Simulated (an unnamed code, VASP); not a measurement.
## NaH in VASP and in the unnamed code

Contents of POSCAR:

```
NaH
1.0
    0.0000000000      2.3975122917      2.3975122917
    2.3975122917      0.0000000000      2.3975122917
    2.3975122917      2.3975122917      0.0000000000
Na H
1 1
Direct
    0.0000000000      0.0000000000      0.0000000000
    0.5000000000      0.5000000000      0.5000000000
```

The input INCAR.step1:

```
ALGO = Normal
EDIFF = 1E-5
ENCUT = 520
GGA = PE
ISIF = 2
ISMEAR = 0
LASPH = True
LREAL = False
LWAVE = True
NBANDS = 11
NELM = 80
PREC = Accurate
SIGMA = 0.01
```

INCAR.step2

```
ALGO = Normal
EDIFF = 1E-7
ENCUT = 520
GGA = PE
HFSCREEN = 0.2079
ISIF = 2
ISMEAR = 0
ISTART = 1
LASPH = True
LCHARG = True
LELF = True
LHFCALC = True
LREAL = False
LVHAR = True
LWAVE = False
NBANDS = 11
NELM = 80
PREC = Accurate
PRECFOCK = Normal
SIGMA = 0.01
```

Contents of KPOINTS:

```
k-points
0
Gamma
  4 4 4
```

Input for the unnamed code:

```yaml
crystal:
  lattice:
    - [0.0, 2.3975122917, 2.3975122917]
    - [2.3975122917, 0.0, 2.3975122917]
    - [2.3975122917, 2.3975122917, 0.0]
  atoms:
    - { symbol: Na, position: [0.0, 0.0, 0.0] }
    - { symbol: H, position: [0.5, 0.5, 0.5] }
kpoints:
  mp_grid: { grid: [4, 4, 4] }
hamiltonian:
  xc: hse06
scf:
  occupations: { method: fixed }
  n_extra_bands: 4
output:
  forces: true
  stress: true
  eigenvalues: true
basis:
  xc_grid: 1
```

Alike in both runs: task single point; functional HSE06; k mesh 4 × 4 × 4; no spin polarisation.

|  | VASP | unnamed code |
| --- | --- | --- |
| version | VASP 6.6.1 | unnamed code |
| potentials or method | VASP PAW PBE potentials, release 64 (Na_pv, H) | plane waves |
| plane-wave cutoff (eV) | 520 | 420 |
| occupations | gaussian, width 0.01 eV | fixed |
| valence electrons in the cell | 8 | 10 |

```tsv
	VASP	unnamed code	unnamed code less VASP
gap on the k mesh at the Fermi level (eV)	4.85	4.85	+0.003
pressure (GPa)	0.2	0.2	-0.01
```

VASP's potentials hold 8 valence electrons a cell and the unnamed code's 10, so a difference there can come from the potentials and not from the codes. The unnamed code's warnings: stress exchange threshold loose, stress scf threshold loose.

The k mesh is coarse, so the values compare programs but aren't converged.

How long it took:

|  | VASP | unnamed code |
| --- | --- | --- |
| wall time | not given | 1.1 s |
| run on | 1 core | 4 threads |
| processor | Intel Xeon Platinum 8488C (Sapphire Rapids) | Intel Xeon 6975P-C (Granite Rapids) |
| launch command | `mpirun -np 1 vasp_std > vasp.out` | `dft run input.yaml --threads 4 --pin off --max-ram 3686MiB --backend cpu --events-out ev --progress --plain --runs-dir out` |

Each time is that of a single run on a shared host, so it is rough. A run may also have computed things that aren't shown. The unnamed code was a development build. These times show the scale of the cost.
